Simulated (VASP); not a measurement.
# Mg (I4/mmm) in VASP: notebook

Runs on Mg. Level: PBE. Tasks: single point, relaxation of cell and atoms.

All numbers are computed with VASP 6.6.1; they aren't measurements. Logs are shortened: lines on timing, memory, paths and dates and some standing lists are left out, and cuts for length are marked.

## 1. The cell of the first run

The structure is tetragonal, space group I4/mmm (No. 139). The conventional cell has a = 4.449 Å, b = 4.449 Å, c = 8.476 Å, α = 90.00°, β = 90.00°, γ = 90.00°. Mg (site symmetry 4/mmm) has 8 Mg at 3.07 Å within 4.0 Å. Within 4.0 Å of Mg (site symmetry -4m2) lie 8 Mg at 3.07 to 3.15 Å.

## 2. Single point, PBE (atoms taken out, then relaxed in part)

INCAR

```
SYSTEM = Mg
ALGO = Normal ; EDIFF = 1E-6
ENCUT = 600 ; GGA = PE
GGA_COMPAT = .False. ; ISIF = 2
ISMEAR = 0 ; LASPH = .True.
LCHARG = .False. ; LREAL = .False.
LWAVE = .False. ; NBANDS = 10
NELM = 120 ; PREC = Accurate
SIGMA = 0.1
```

KPOINTS

```
k-points
0
Gamma
  6 6 6
  0 0 0
```

POSCAR

```
Mg
1.0
   -2.2244813400      2.2244813400      4.2379768352
    2.2244813400     -2.2244813400      4.2379768352
    2.2244813400      2.2244813400     -4.2379768352
Mg
3
Direct
    0.5000000000      0.5000000000      0.0000000000
    0.2500000000      0.7500000000      0.5000000000
    0.7500000000      0.2500000000      0.5000000000
```

Potentials or basis: VASP PAW PBE potentials, release 64 (Mg).

The run is started by

```
$ cat potpaw_PBE.64/Mg/POTCAR > POTCAR
$ mpirun -np 1 vasp_std > vasp.out
```

OUTCAR:

```text
SYSTEM = Mg
   EDIFF = 1E-6
   ENCUT = 600
   GGA = PE
   ISIF = 2
   ISMEAR = 0
   LASPH = .True.
   LREAL = .False.
   NELM = 120
   PREC = Accurate

 ion  position               nearest neighbor table
   1  0.500  0.500  0.000-   2 3.07   3 3.07   2 3.07   3 3.07   2 3.07   3 3.07   2 3.07   3 3.07

   2  0.250  0.750  0.500-   1 3.07   1 3.07   1 3.07   1 3.07   3 3.15   3 3.15   3 3.15   3 3.15

   3  0.750  0.250  0.500-   1 3.07   1 3.07   1 3.07   1 3.07   2 3.15   2 3.15   2 3.15   2 3.15

  LATTYP: Found a body centered tetragonal cell.
 ALAT       =     4.4489626800
 C/A-ratio  =     1.9051527918

  Lattice vectors:

 A1 = (  -2.2244813400,   2.2244813400,   4.2379768352)
 A2 = (   2.2244813400,  -2.2244813400,   4.2379768352)
 A3 = (   2.2244813400,   2.2244813400,  -4.2379768352)

Analysis of symmetry for initial positions (statically):
=====================================================================
 Subroutine PRICEL returns:
 Original cell was already a primitive cell.

 Routine SETGRP: Setting up the symmetry group for a
 body centered tetragonal supercell.

 Subroutine GETGRP returns: Found 16 space group operations
 (whereof 16 operations were pure point group operations)
 out of a pool of 16 trial point group operations.

The static configuration has the point symmetry D_4h.

Analysis of symmetry for dynamics (positions and initial velocities):
=====================================================================
 Subroutine PRICEL returns:
 Original cell was already a primitive cell.

 Routine SETGRP: Setting up the symmetry group for a
 body centered tetragonal supercell.

 Subroutine GETGRP returns: Found 16 space group operations
 (whereof 16 operations were pure point group operations)
 out of a pool of 16 trial point group operations.

The dynamic configuration has the point symmetry D_4h.

 Subroutine INISYM returns: Found 16 space group operations
 (whereof 16 operations are pure point group operations),
 and found     1 'primitive' translations

----------------------------------------------------------------------------------------

                                     Primitive cell

  volume of cell :      83.8834

  direct lattice vectors                    reciprocal lattice vectors
    -2.224481340  2.224481340  4.237976835     0.000000000  0.224771497  0.117980824
     2.224481340 -2.224481340  4.237976835     0.224771497  0.000000000  0.117980824
     2.224481340  2.224481340 -4.237976835     0.224771497  0.224771497  0.000000000

  length of vectors
     5.277980875  5.277980875  5.277980875     0.253853699  0.253853699  0.317874899

  position of ions in fractional coordinates (direct lattice)
     0.500000000  0.500000000  0.000000000
     0.250000000  0.750000000  0.500000000
     0.750000000  0.250000000  0.500000000

  ion indices of the primitive-cell ions
   primitive index   ion index
                 1           1
                 2           2
                 3           3

----------------------------------------------------------------------------------------

 KPOINTS: k-points

Automatic generation of k-mesh.
 Grid dimensions read from file:
 generate k-points for:    6    6    6

 Generating k-lattice:

  Cartesian coordinates                     Fractional coordinates (reciprocal lattice)
     0.000000000  0.037461916  0.019663471     0.166666667  0.000000000  0.000000000
     0.037461916  0.000000000  0.019663471     0.000000000  0.166666667  0.000000000
     0.037461916  0.037461916  0.000000000     0.000000000  0.000000000  0.166666667

  Length of vectors
     0.042308950  0.042308950  0.052979150

  Shift w.r.t. Gamma in fractional coordinates (k-lattice)
     0.000000000  0.000000000  0.000000000

 Subroutine IBZKPT returns following result:
 ===========================================

 Found     30 irreducible k-points:

 Following reciprocal coordinates:
            Coordinates               Weight
  0.000000  0.000000  0.000000      1.000000
  0.166667  0.000000 -0.000000      8.000000
  0.333333  0.000000 -0.000000      8.000000
  0.500000  0.000000  0.000000      4.000000
  0.166667  0.166667 -0.000000      8.000000
  0.333333  0.166667  0.000000     16.000000
[... 16 lines left out ...]
 -0.333333 -0.333333  0.166667      8.000000
 -0.166667 -0.333333  0.166667      8.000000
 [... further k-points ...]
   k-points           NKPTS =     30   k-points in BZ     NKDIM =     30   number of bands    NBANDS=     10
   number of dos      NEDOS =    301   number of ions     NIONS =      3
   total plane-waves  NPLWV =  74088
   dimension x,y,z NGX =    42 NGY =   42 NGZ =   42
   dimension x,y,z NGXF=    84 NGYF=   84 NGZF=   84
   ions per type =               3
   NGX,Y,Z   is equivalent  to a cutoff of  13.23, 13.23, 13.23 a.u.
   NGXF,Y,Z  is equivalent  to a cutoff of  26.46, 26.46, 26.46 a.u.
 SYSTEM =  Mg
   PREC   = accura    normal or accurate (medium, high low for compatibility)
   ISTART =      0    job   : 0-new  1-cont  2-samecut
   ICHARG =      2    charge: 1-file 2-atom 10-const
   ISPIN  =      1    spin polarized calculation?
   LNONCOLLINEAR =      F non collinear calculations
   LSORBIT =      F    spin-orbit coupling
   LASPH  =      T    aspherical Exc in radial PAW
   ENCUT  =  600.0 eV  44.10 Ry    6.64 a.u.  10.54 10.54 10.54*2*pi/ulx,y,z
   NELM   =    120;   NELMIN=  2; NELMDL= -5     # of ELM steps
   EDIFF  = 0.1E-05   stopping-criterion for ELM
   LREAL  =      F    real-space projection
   EDIFFG = 0.1E-04   stopping-criterion for IOM
   NSW    =      0    number of steps for IOM
   IBRION =     -1    ionic relax: 0-MD 1-quasi-New 2-CG
   NFREE  =      0    steps in history (QN), initial steepest desc. (CG)
   ISIF   =      2    stress and relaxation
   ISYM   =      2    0-nonsym 1-usesym 2-fastsym
   POTIM  = 0.5000    time-step for ionic-motion
   TEBEG  =    0.0;   TEEND  =   0.0 temperature during run
   PSTRESS=    0.0 pullay stress
   NELECT =       6.0000    total number of electrons
   NUPDOWN=      -1.0000    fix difference up-down
   EMIN   =  10.00;   EMAX   =-10.00  energy-range for DOS
   EFERMI =   0.00;   METHOD = LEGACY
   ISMEAR =     0;   SIGMA  =   0.10  broadening in eV -4-tet -1-fermi 0-gaus
   EFERMI_NEDOS =   21; number of points for ismear=-14 and -15
   IALGO  =     38    algorithm
   IMIX   =      4    mixing-type and parameters
     AMIX     =   0.40;   BMIX     =  1.00
     AMIX_MAG =   1.60;   BMIX_MAG =  1.00
  volume/ion in A,a.u.               =      27.96       188.69
  Fermi-wavevector in a.u.,A,eV,Ry     =   0.679568  1.284198  6.283351  0.461813
  Thomas-Fermi vector in A             =   1.757804
   LORBIT       =      0    0 simple, 1 ext, 2 COOP (PROOUT), +10 PAW based schemes
   GGA     = PE    functional components
   LHFCALC =     F    Hartree Fock is set to
   AEXX    =    0.0000 exact exchange contribution
   IVDW    =     0    specifies the selected vdW correction
   LEPSILON=     F    determine dielectric tensor
   LRPA    =     F    only Hartree local field effects (RPA)
 non-spin polarized calculation
 Gauss-broadening in eV      SIGMA  =   0.10
  energy-cutoff  :      600.00
  volume of cell :       83.88
 maximum number of plane-waves:      2814
   NGX = 21   NGY = 21   NGZ = 21

 number of electron       6.0000000 magnetization

 Free energy of the ion-electron system (eV)
  ---------------------------------------------------
  ext. energy  EPLUGINS =         0.00000000
  ---------------------------------------------------
  free energy    TOTEN  =        -3.66485799 eV

  energy without entropy =       -3.65753805  energy(sigma->0) =       -3.66119802

 E-fermi :   1.4725     XC(G=0):  -7.7953

 val. band max:        1.3161208961   @ k =   0.5000   0.5000   0.0000
 cond. band min:       1.4735003105   @ k =  -0.3333   0.3333   0.0000
 fundamental gap:      0.1573794144
 Fermi energy:         1.4724808981

 k-point     1 :       0.0000    0.0000    0.0000
  band No.  band energies     occupation
      1      -4.6148      2.00000
      2       2.5514      0.00000
      3       3.6479      0.00000
      4       3.6479      0.00000
      5       4.1055      0.00000
      6       4.7404      0.00000
      7       4.7404      0.00000
      8       4.7796      0.00000
      9       5.2497      0.00000
     10       5.9097      0.00000

 k-point     2 :       0.1667    0.0000   -0.0000
  band No.  band energies     occupation
      1      -4.3521      2.00000
      2       1.5468      0.29293
      3       2.4890      0.00000
      4       3.3148      0.00000
      5       3.6010      0.00000
      6       4.9171      0.00000
      7       5.1736      0.00000
      8       5.4097      0.00000
      9       6.2546      0.00000
     10       7.3522      0.00000

 k-point     3 :       0.3333    0.0000   -0.0000
  band No.  band energies     occupation
      1      -3.5756      2.00000
      2      -0.4522      2.00000
      3       1.8406      0.00000
      4       2.4117      0.00000
      5       3.7457      0.00000
      6       5.2400      0.00000
      7       5.3545      0.00000
      8       6.6966      0.00000
      9       7.0472      0.00000
     10       7.2427      0.00000

 k-point     4 :       0.5000    0.0000    0.0000
  band No.  band energies     occupation
      1      -2.5583      2.00000
      2      -1.9322      2.00000
      3       1.6861      0.00252
      4       2.0682      0.00000
      5       4.0397      0.00000
      6       4.7809      0.00000
      7       5.4559      0.00000
      8       6.4686      0.00000
      9       8.5488      0.00000
     10       8.7569      0.00000
[... 222 lines left out ...]
 k-point    22 :      -0.1667    0.5000    0.1667
  band No.  band energies     occupation
      1      -2.9398      2.00000
      2      -1.1536      2.00000
      3       0.1095      2.00000
      4       3.1958      0.00000
      5       3.9162      0.00000
      6       4.8899      0.00000
      7       6.0410      0.00000
      8       7.6996      0.00000
      9       8.3927      0.00000
     10       8.6631      0.00000

 k-point    23 :      -0.3333   -0.3333    0.1667
  band No.  band energies     occupation
      1      -3.3302      2.00000
      2      -0.6138      2.00000
      3       0.9249      2.00000
      4       1.2198      1.99965
      5       5.4194      0.00000
      6       5.6455      0.00000
      7       6.1398      0.00000
      8       6.4496      0.00000
      9       7.1263      0.00000
     10       9.1157      0.00000

 k-point    24 :      -0.1667   -0.3333    0.1667
  band No.  band energies     occupation
      1      -3.9101      2.00000
      2       0.0748      2.00000
      3       1.1907      1.99993
      4       2.8997      0.00000
      5       3.9912      0.00000
      6       5.2448      0.00000
      7       5.8669      0.00000
      8       6.5389      0.00000
      9       7.8742      0.00000
     10       7.9848      0.00000

 [... further k-points ...]
[... 5 lines left out ...]
  --------------------------------------------------------------------------------------
  -------------------------------------------------------------------------------------
  Total       -0.0297694     -0.0297694      0.0622478      0.0000000      0.0000000      0.0000000
  in kB       -0.5685961     -0.5685961      1.1889352      0.0000000      0.0000000      0.0000000
  external PRESSURE =       0.0172477 kB  Pullay stress =       0.0000000 kB

 VOLUME and BASIS-vectors are now :
 -----------------------------------------------------------------------------
  energy-cutoff  :      600.00
  volume of cell :       83.88
      direct lattice vectors                 reciprocal lattice vectors
    -2.224481340  2.224481340  4.237976835     0.000000000  0.224771497  0.117980824
     2.224481340 -2.224481340  4.237976835     0.224771497  0.000000000  0.117980824
     2.224481340  2.224481340 -4.237976835     0.224771497  0.224771497  0.000000000

 POSITION                                       TOTAL-FORCE (eV/Angst)
 -----------------------------------------------------------------------------------
      0.00000      0.00000      4.23798        -0.000000     -0.000000      0.000000
      2.22448      0.00000      2.11899         0.000000     -0.000000      0.000000
      0.00000      2.22448      2.11899        -0.000000      0.000000     -0.000000
 -----------------------------------------------------------------------------------
    total drift:                               -0.000000      0.000000     -0.000000

  FREE ENERGIE OF THE ION-ELECTRON SYSTEM (eV)
  ---------------------------------------------------
  free  energy   TOTEN  =        -3.6648579853 eV

  energy  without entropy=       -3.6575380513  energy(sigma->0) =       -3.66119802
```

Run time: 31 s. Hardware: 1 thread of Intel Xeon Platinum 8375C at 2.90GHz (Ice Lake), shared host; peak memory 0.25 GiB.

What came out:

| Property | Result |
| --- | --- |
| Free energy | -3.6649 eV |
| Pressure | 0.0 GPa |
| Band gap on the k mesh | zero (bands 3 and 4 overlap by 3.48 eV) |

Stress tensor (GPa, compression positive):
```
-0.06  0.00  0.00
 0.00 -0.06  0.00
 0.00  0.00  0.12
```

Levels at points of the mesh, in eV from the Fermi level:
| k point | band 1 | band 2 | band 3 | band 4 | band 5 | band 6 |
| --- | --- | --- | --- | --- | --- | --- |
| (0.00, 0.00, 0.00) | -6.09 | 1.08 | 2.18 | 2.18 | 2.63 | 3.27 |
| (0.50, 0.00, 0.00) | -4.03 | -3.40 | 0.21 | 0.60 | 2.57 | 3.31 |
| (0.50, 0.50, 0.00) | -2.56 | -2.38 | -1.00 | -0.57 | -0.16 | 1.11 |
| (0.50, 0.50, 0.50) | -4.45 | -3.58 | 0.81 | 0.81 | 1.76 | 2.26 |

Caveat: the cell differs from its parent crystal (atoms taken out, then relaxed in part).

## 3. Single point, PBE (atoms taken out)

INCAR

```
SYSTEM = Mg
PREC = Accurate
ENCUT = 600
EDIFF = 1E-6
ISMEAR = 0
SIGMA = 0.1
LREAL = .FALSE.
LASPH = .TRUE.
NELM = 120
ALGO = Normal
ISIF = 2
LWAVE = .FALSE.
LCHARG = .FALSE.
GGA = PE
NBANDS = 10
GGA_COMPAT = .FALSE.
```

KPOINTS

```
regular mesh
0
G
  6 6 6
  0 0 0
```

POSCAR

```
Mg
1.0
   -2.2731760000      2.2731760000      4.2422110000
    2.2731760000     -2.2731760000      4.2422110000
    2.2731760000      2.2731760000     -4.2422110000
Mg
3
Direct
    0.5000000000      0.5000000000      0.0000000000
    0.2500000000      0.7500000000      0.5000000000
    0.7500000000      0.2500000000      0.5000000000
```

Potentials or basis: VASP PAW PBE potentials, release 64 (Mg).

The run is started by

```
$ cat potpaw_PBE.64/Mg/POTCAR > POTCAR
$ mpirun -np 1 vasp_std > vasp.out
```

It took 38 s on 1 thread of Intel Xeon Platinum 8375C at 2.90GHz (Ice Lake), shared host; peak memory 0.3 GiB.

Results (log left out):

| Item | Value |
| --- | --- |
| Free energy | -3.6500 eV |
| Pressure | -1.0 GPa |
| Band gap on the k mesh | zero (bands 3 and 4 overlap by 3.33 eV) |

Stress tensor (GPa, compression positive):
```
-1.17  0.00  0.00
 0.00 -1.17  0.00
 0.00  0.00 -0.69
```

Levels at points of the mesh, in eV from the Fermi level:
```tsv
k point	band 1	band 2	band 3	band 4	band 5	band 6
(0.00, 0.00, 0.00)	-5.87	1.24	2.15	2.15	2.81	3.19
(0.50, 0.00, 0.00)	-3.90	-3.26	0.35	0.71	2.45	3.22
(0.50, 0.50, 0.00)	-2.49	-2.34	-0.88	-0.55	-0.10	1.18
(0.50, 0.50, 0.50)	-4.22	-3.39	0.76	0.76	1.58	2.26
```

Caveat: the cell differs from its parent crystal (atoms taken out).

(Continued in part 2 of 2.)

The gap in the log of VASP goes by the Fermi energy; the results here count the filled bands.